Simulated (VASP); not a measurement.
# TiN (Fm-3m) in VASP: a series of runs

TiN is run at these levels: PBEsol; tasks: single point.

Everything below comes from runs of VASP 6.6.1. Logs are shortened: lines on timing, memory, paths and dates and some standing lists are left out, and cuts for length are marked.

### Step 1. The cell of the first run

It takes space group Fm-3m (No. 225, cubic). Conventional cell: a = 4.238 Å, b = 4.238 Å, c = 4.238 Å, α = 90.00°, β = 90.00°, γ = 90.00°. Within 2.8 Å of Ti (site symmetry m-3m) lie 6 N at 2.12 Å. N (site symmetry m-3m) has 6 Ti at 2.12 Å within 2.8 Å.

### Step 2. Single point, PBEsol

INCAR

```
ALGO     = Normal         # electronic algorithm
EDIFF    = 1E-6           # SCF threshold, eV
ENCUT    = 600            # plane-wave cutoff, eV
GGA      = PS             # functional
GGA_COMPAT= False        
ISIF     = 2              # what is computed and relaxed
ISMEAR   = -1             # smearing method
LASPH    = True           # aspherical terms in the spheres
LCHARG   = False          # write CHGCAR
LREAL    = False          # projectors in reciprocal space
LWAVE    = False          # write WAVECAR
NBANDS   = 16             # bands
NELM     = 120            # most SCF steps
PREC     = Accurate       # precision mode
SIGMA    = 0.1            # smearing width, eV
```

KPOINTS

```
k-points
0
Gamma
  3 3 3
```

POSCAR

```
TiN
1.0
    0.0000000000      2.1190000000      2.1190000000
    2.1190000000      0.0000000000      2.1190000000
    2.1190000000      2.1190000000      0.0000000000
Ti N
1 1
Direct
    0.0000000000      0.0000000000      0.0000000000
    0.5000000000      0.5000000000      0.5000000000
```

Potentials or basis: VASP PAW PBE potentials, release 64 (Ti_sv, N).

Command:

```bash
> cat potpaw_PBE.64/Ti_sv/POTCAR potpaw_PBE.64/N/POTCAR > POTCAR
> mpirun -np 1 vasp_std > vasp.out
```

OUTCAR:

```text
EDIFF = 1E-6
   ENCUT = 600
   GGA = PS
   ISIF = 2
   ISMEAR = -1
   LASPH = True
   LREAL = False
   NELM = 120
   PREC = Accurate

 ion  position               nearest neighbor table
   1  0.000  0.000  0.000-   2 2.12   2 2.12   2 2.12   2 2.12   2 2.12   2 2.12
   2  0.500  0.500  0.500-   1 2.12   1 2.12   1 2.12   1 2.12   1 2.12   1 2.12

  LATTYP: Found a face centered cubic cell.
 ALAT       =     4.2380000000

  Lattice vectors:

 A1 = (   0.0000000000,   2.1190000000,   2.1190000000)
 A2 = (   2.1190000000,   0.0000000000,   2.1190000000)
 A3 = (   2.1190000000,   2.1190000000,   0.0000000000)

Analysis of symmetry for initial positions (statically):
=====================================================================
 Subroutine PRICEL returns:
 Original cell was already a primitive cell.

 Routine SETGRP: Setting up the symmetry group for a
 face centered cubic supercell.

 Subroutine GETGRP returns: Found 48 space group operations
 (whereof 48 operations were pure point group operations)
 out of a pool of 48 trial point group operations.

The static configuration has the point symmetry O_h .

Analysis of symmetry for dynamics (positions and initial velocities):
=====================================================================
 Subroutine PRICEL returns:
 Original cell was already a primitive cell.

 Routine SETGRP: Setting up the symmetry group for a
 face centered cubic supercell.

 Subroutine GETGRP returns: Found 48 space group operations
 (whereof 48 operations were pure point group operations)
 out of a pool of 48 trial point group operations.

The dynamic configuration has the point symmetry O_h .

 Subroutine INISYM returns: Found 48 space group operations
 (whereof 48 operations are pure point group operations),
 and found     1 'primitive' translations

----------------------------------------------------------------------------------------

                                     Primitive cell

  volume of cell :      19.0293

  direct lattice vectors                    reciprocal lattice vectors
     0.000000000  2.119000000  2.119000000    -0.235960359  0.235960359  0.235960359
     2.119000000  0.000000000  2.119000000     0.235960359 -0.235960359  0.235960359
     2.119000000  2.119000000  0.000000000     0.235960359  0.235960359 -0.235960359

  length of vectors
     2.996718539  2.996718539  2.996718539     0.408695330  0.408695330  0.408695330

  position of ions in fractional coordinates (direct lattice)
     0.000000000  0.000000000  0.000000000
     0.500000000  0.500000000  0.500000000

  ion indices of the primitive-cell ions
   primitive index   ion index
                 1           1
                 2           2

----------------------------------------------------------------------------------------

 KPOINTS: k-points

Automatic generation of k-mesh.
 Grid dimensions read from file:
 generate k-points for:    3    3    3

 Generating k-lattice:

  Cartesian coordinates                     Fractional coordinates (reciprocal lattice)
    -0.078653453  0.078653453  0.078653453     0.333333333  0.000000000  0.000000000
     0.078653453 -0.078653453  0.078653453     0.000000000  0.333333333  0.000000000
     0.078653453  0.078653453 -0.078653453     0.000000000  0.000000000  0.333333333

  Length of vectors
     0.136231777  0.136231777  0.136231777

  Shift w.r.t. Gamma in fractional coordinates (k-lattice)
     0.000000000  0.000000000  0.000000000

 Subroutine IBZKPT returns following result:
 ===========================================

 Found      4 irreducible k-points:

 Following reciprocal coordinates:
            Coordinates               Weight
  0.000000  0.000000  0.000000      1.000000
  0.333333  0.000000  0.000000      8.000000
  0.333333  0.333333  0.000000      6.000000
 -0.333333  0.333333  0.000000     12.000000
   k-points           NKPTS =      4   k-points in BZ     NKDIM =      4   number of bands    NBANDS=     16
   number of dos      NEDOS =    301   number of ions     NIONS =      2
   total plane-waves  NPLWV =  13824
   dimension x,y,z NGX =    24 NGY =   24 NGZ =   24
   dimension x,y,z NGXF=    48 NGYF=   48 NGZF=   48
   ions per type =               1   1
   NGX,Y,Z   is equivalent  to a cutoff of  13.31, 13.31, 13.31 a.u.
   NGXF,Y,Z  is equivalent  to a cutoff of  26.63, 26.63, 26.63 a.u.
 SYSTEM =  unknown system
   PREC   = accura    normal or accurate (medium, high low for compatibility)
   ISTART =      0    job   : 0-new  1-cont  2-samecut
   ICHARG =      2    charge: 1-file 2-atom 10-const
   ISPIN  =      1    spin polarized calculation?
   LNONCOLLINEAR =      F non collinear calculations
   LSORBIT =      F    spin-orbit coupling
   LASPH  =      T    aspherical Exc in radial PAW
   ENCUT  =  600.0 eV  44.10 Ry    6.64 a.u.   5.99  5.99  5.99*2*pi/ulx,y,z
   NELM   =    120;   NELMIN=  2; NELMDL= -5     # of ELM steps
   EDIFF  = 0.1E-05   stopping-criterion for ELM
   LREAL  =      F    real-space projection
   EDIFFG = 0.1E-04   stopping-criterion for IOM
   NSW    =      0    number of steps for IOM
   IBRION =     -1    ionic relax: 0-MD 1-quasi-New 2-CG
   NFREE  =      0    steps in history (QN), initial steepest desc. (CG)
   ISIF   =      2    stress and relaxation
   ISYM   =      2    0-nonsym 1-usesym 2-fastsym
   POTIM  = 0.5000    time-step for ionic-motion
   TEBEG  =    0.0;   TEEND  =   0.0 temperature during run
   PSTRESS=    0.0 pullay stress
   NELECT =      17.0000    total number of electrons
   NUPDOWN=      -1.0000    fix difference up-down
   EMIN   =  10.00;   EMAX   =-10.00  energy-range for DOS
   EFERMI =   0.00;   METHOD = LEGACY
   ISMEAR =    -1;   SIGMA  =   0.10  broadening in eV -4-tet -1-fermi 0-gaus
   EFERMI_NEDOS =   21; number of points for ismear=-14 and -15
   IALGO  =     38    algorithm
   IMIX   =      4    mixing-type and parameters
     AMIX     =   0.40;   BMIX     =  1.00
     AMIX_MAG =   1.60;   BMIX_MAG =  1.00
  volume/ion in A,a.u.               =       9.51        64.21
  Fermi-wavevector in a.u.,A,eV,Ry     =   1.576704  2.979539 33.824024  2.485996
  Thomas-Fermi vector in A             =   2.677497
   LORBIT       =      0    0 simple, 1 ext, 2 COOP (PROOUT), +10 PAW based schemes
   GGA     = PS    functional components
   LHFCALC =     F    Hartree Fock is set to
   AEXX    =    0.0000 exact exchange contribution
   IVDW    =     0    specifies the selected vdW correction
   LEPSILON=     F    determine dielectric tensor
   LRPA    =     F    only Hartree local field effects (RPA)
 non-spin polarized calculation
  energy-cutoff  :      600.00
  volume of cell :       19.03
 maximum number of plane-waves:       650
   NGX = 11   NGY = 11   NGZ = 11

 number of electron      17.0000001 magnetization

 Free energy of the ion-electron system (eV)
  ---------------------------------------------------
  ext. energy  EPLUGINS =         0.00000000
  ---------------------------------------------------
  free energy    TOTEN  =       -20.66862233 eV

  energy without entropy =      -20.60213119  energy(sigma->0) =      -20.63537676

 E-fermi :  11.7737     XC(G=0): -13.2295

 val. band max:       10.6951226966   @ k =   0.0000   0.0000   0.0000
 cond. band min:      11.8418978009   @ k =  -0.3333   0.3333   0.0000
 fundamental gap:      1.1467751042
 Fermi energy:        11.7737112897

 k-point     1 :       0.0000    0.0000    0.0000
  band No.  band energies     occupation
      1     -46.2865      2.00000
      2     -22.3641      2.00000
      3     -22.3641      2.00000
      4     -22.3641      2.00000
      5      -5.6444      2.00000
      6       9.4139      2.00000
      7       9.4139      2.00000
      8       9.4139      2.00000
      9      10.6951      1.99996
     10      10.6951      1.99996
     11      10.6951      1.99996
     12      11.9026      0.43216
     13      11.9026      0.43216
     14      16.8007      0.00000
     15      24.4030      0.00000
     16      31.0993      0.00000

 k-point     2 :       0.3333    0.0000    0.0000
  band No.  band energies     occupation
      1     -46.2113      2.00000
      2     -22.8668      2.00000
      3     -22.4073      2.00000
      4     -22.4073      2.00000
      5      -3.8964      2.00000
      6       4.5422      2.00000
      7       6.4246      2.00000
      8       6.4246      2.00000
      9      12.3828      0.00452
     10      12.3828      0.00452
     11      12.6744      0.00025
     12      16.0845      0.00000
     13      16.0845      0.00000
     14      18.6139      0.00000
     15      24.2825      0.00000
     16      27.3767      0.00000

 k-point     3 :       0.3333    0.3333    0.0000
  band No.  band energies     occupation
      1     -46.1870      2.00000
      2     -22.7959      2.00000
      3     -22.5224      2.00000
      4     -22.5224      2.00000
      5      -4.2271      2.00000
      6       4.9876      2.00000
      7       8.0967      2.00000
      8       8.0967      2.00000
      9       8.7261      2.00000
     10      12.6924      0.00020
     11      13.6804      0.00000
     12      13.6804      0.00000
     13      15.2453      0.00000
     14      21.4223      0.00000
     15      25.1906      0.00000
     16      25.5619      0.00000

 k-point     4 :      -0.3333    0.3333    0.0000
  band No.  band energies     occupation
      1     -46.1616      2.00000
      2     -22.7935      2.00000
      3     -22.7538      2.00000
      4     -22.4874      2.00000
      5      -3.5800      2.00000
      6       4.8368      2.00000
      7       5.7804      2.00000
      8       6.4946      2.00000
      9      11.8419      0.67169
     10      13.0240      0.00001
     11      13.5725      0.00000
     12      14.8250      0.00000
     13      16.1185      0.00000
     14      22.1302      0.00000
     15      22.8699      0.00000
     16      24.5926      0.00000

------------------------ aborting loop because EDIFF is reached ----------------------------------------

  FORCE on cell =-STRESS in cart. coord.  units (eV):
  Direction    XX          YY          ZZ          XY          YZ          ZX
  --------------------------------------------------------------------------------------
  -------------------------------------------------------------------------------------
  Total       -0.4945735     -0.4945735     -0.4945735      0.0000000     -0.0000000      0.0000000
  in kB      -41.6407488    -41.6407488    -41.6407488      0.0000000     -0.0000000      0.0000000
  external PRESSURE =     -41.6407488 kB  Pullay stress =       0.0000000 kB

 VOLUME and BASIS-vectors are now :
 -----------------------------------------------------------------------------
  energy-cutoff  :      600.00
  volume of cell :       19.03
      direct lattice vectors                 reciprocal lattice vectors
     0.000000000  2.119000000  2.119000000    -0.235960359  0.235960359  0.235960359
     2.119000000  0.000000000  2.119000000     0.235960359 -0.235960359  0.235960359
     2.119000000  2.119000000  0.000000000     0.235960359  0.235960359 -0.235960359

 POSITION                                       TOTAL-FORCE (eV/Angst)
 -----------------------------------------------------------------------------------
      0.00000      0.00000      0.00000         0.000000     -0.000000     -0.000000
      2.11900      2.11900      2.11900        -0.000000      0.000000      0.000000
 -----------------------------------------------------------------------------------
    total drift:                                0.000000     -0.000000     -0.000000

  FREE ENERGIE OF THE ION-ELECTRON SYSTEM (eV)
  ---------------------------------------------------
  free  energy   TOTEN  =       -20.6686223305 eV

  energy  without entropy=      -20.6021311865  energy(sigma->0) =      -20.63537676
```

It took 9.6 s on 1 thread of Intel Xeon 8259CL, shared host; peak memory 0.1 GiB.

What came out:

```
Free energy            : -20.6686 eV
Pressure               : -4.2 GPa
Band gap on the k mesh : zero (an odd number of electrons rules out a gap without spin polarisation)
```

Levels at points of the mesh, in eV from the Fermi level:
```csv
k point,band 5,band 6,band 7,band 8,band 9,band 10,band 11,band 12
"(0.00, 0.00, 0.00)",-17.42,-2.36,-2.36,-2.36,-1.08,-1.08,-1.08,0.13
```

Caveat: the k points lie up to 0.86 Å⁻¹ apart, too coarse for converged energies and pressures of a metal; the PAW data sets were made with another functional, which shifts forces and pressure a little; an odd number of electrons without spin polarisation forces a metal; a magnetic or distorted state may lie lower.

### Step 3. Single point, PBEsol

INCAR

```
PREC = Accurate
ENCUT = 600
EDIFF = 1E-6
ISMEAR = -1
SIGMA = 0.1
LREAL = F
LASPH = T
NELM = 120
ALGO = Normal
ISIF = 2
LWAVE = F
LCHARG = F
GGA = PS
NBANDS = 16
GGA_COMPAT = F
```

KPOINTS

```
regular mesh
0
Gamma
  6 6 6
```

POSCAR is that of step 2.

Potentials or basis: VASP PAW PBE potentials, release 64 (Ti_sv, N).

Command:

```bash
> cat potpaw_PBE.64/Ti_sv/POTCAR potpaw_PBE.64/N/POTCAR > POTCAR
> mpirun -np 1 vasp_std > vasp.out
```

OUTCAR:

```text
PREC = Accurate
   ENCUT = 600
   EDIFF = 1E-6
   ISMEAR = -1
   LREAL = F
   LASPH = T
   NELM = 120
   ISIF = 2
   GGA = PS

 ion  position               nearest neighbor table
   1  0.000  0.000  0.000-   2 2.12   2 2.12   2 2.12   2 2.12   2 2.12   2 2.12
   2  0.500  0.500  0.500-   1 2.12   1 2.12   1 2.12   1 2.12   1 2.12   1 2.12

  LATTYP: Found a face centered cubic cell.
 ALAT       =     4.2380000000

  Lattice vectors:

 A1 = (   0.0000000000,   2.1190000000,   2.1190000000)
[... 477 lines left out ...]

------------------------ aborting loop because EDIFF is reached ----------------------------------------

  FORCE on cell =-STRESS in cart. coord.  units (eV):
  Direction    XX          YY          ZZ          XY          YZ          ZX
  --------------------------------------------------------------------------------------
  -------------------------------------------------------------------------------------
  Total       -0.7859476     -0.7859476     -0.7859476      0.0000000     -0.0000000     -0.0000000
  in kB      -66.1730727    -66.1730727    -66.1730727      0.0000000     -0.0000000     -0.0000000
  external PRESSURE =     -66.1730727 kB  Pullay stress =       0.0000000 kB

 VOLUME and BASIS-vectors are now :
 -----------------------------------------------------------------------------
  energy-cutoff  :      600.00
  volume of cell :       19.03
      direct lattice vectors                 reciprocal lattice vectors
     0.000000000  2.119000000  2.119000000    -0.235960359  0.235960359  0.235960359
     2.119000000  0.000000000  2.119000000     0.235960359 -0.235960359  0.235960359
     2.119000000  2.119000000  0.000000000     0.235960359  0.235960359 -0.235960359

 POSITION                                       TOTAL-FORCE (eV/Angst)
 -----------------------------------------------------------------------------------
      0.00000      0.00000      0.00000        -0.000000     -0.000000     -0.000000
      2.11900      2.11900      2.11900         0.000000      0.000000      0.000000
 -----------------------------------------------------------------------------------
    total drift:                                0.000000     -0.000000     -0.000000

  FREE ENERGIE OF THE ION-ELECTRON SYSTEM (eV)
  ---------------------------------------------------
  free  energy   TOTEN  =       -20.7992119094 eV

  energy  without entropy=      -20.7705600731  energy(sigma->0) =      -20.78488599
```

OSZICAR:

```text
N       E                     dE             d eps       ncg     rms          rms(c)
DAV:   1     0.138952325138E+03    0.13895E+03   -0.89257E+03   512   0.139E+03
DAV:   2    -0.173149521718E+02   -0.15627E+03   -0.14549E+03   568   0.369E+02
DAV:   3    -0.255978378158E+02   -0.82829E+01   -0.82224E+01   648   0.869E+01
DAV:   4    -0.257944706805E+02   -0.19663E+00   -0.19639E+00   608   0.123E+01
DAV:   5    -0.257986466807E+02   -0.41760E-02   -0.41760E-02   624   0.156E+00    0.184E+01
DAV:   6    -0.211814355143E+02    0.46172E+01   -0.12417E+01   656   0.537E+01    0.680E+00
DAV:   7    -0.208517146712E+02    0.32972E+00   -0.14476E+00   608   0.156E+01    0.500E+00
DAV:   8    -0.211193765000E+02   -0.26766E+00   -0.12179E+00   696   0.164E+01    0.671E+00
DAV:   9    -0.208073882410E+02    0.31199E+00   -0.40789E-01   576   0.103E+01    0.143E+00
DAV:  10    -0.208016438777E+02    0.57444E-02   -0.46851E-02   608   0.242E+00    0.418E-01
DAV:  11    -0.207993746627E+02    0.22692E-02   -0.52095E-03   592   0.659E-01    0.208E-01
DAV:  12    -0.207992728565E+02    0.10181E-03   -0.39275E-04   608   0.207E-01    0.896E-02
DAV:  13    -0.207992186018E+02    0.54255E-04   -0.19733E-04   608   0.219E-01    0.192E-02
DAV:  14    -0.207992118351E+02    0.67667E-05   -0.13439E-05   656   0.488E-02    0.115E-02
DAV:  15    -0.207992119094E+02   -0.74304E-07   -0.27049E-06   536   0.154E-02
   1 F= -.20799212E+02 E0= -.20784886E+02  d E =-.286518E-01
```

It took 18 s on 1 thread of Intel Xeon 8259CL, shared host; peak memory 0.11 GiB.

What came out:

- Free energy: -20.7992 eV
- Pressure: -6.6 GPa
- Band gap on the k mesh: zero (an odd number of electrons rules out a gap without spin polarisation)

Caveat: the k points lie up to 0.43 Å⁻¹ apart, too coarse for converged energies and pressures of a metal; the PAW data sets were made with another functional, which shifts forces and pressure a little; an odd number of electrons without spin polarisation forces a metal; a magnetic or distorted state may lie lower.

[end of part 1 of 2]

The gap in the log of VASP goes by the Fermi energy; the results here count the filled bands.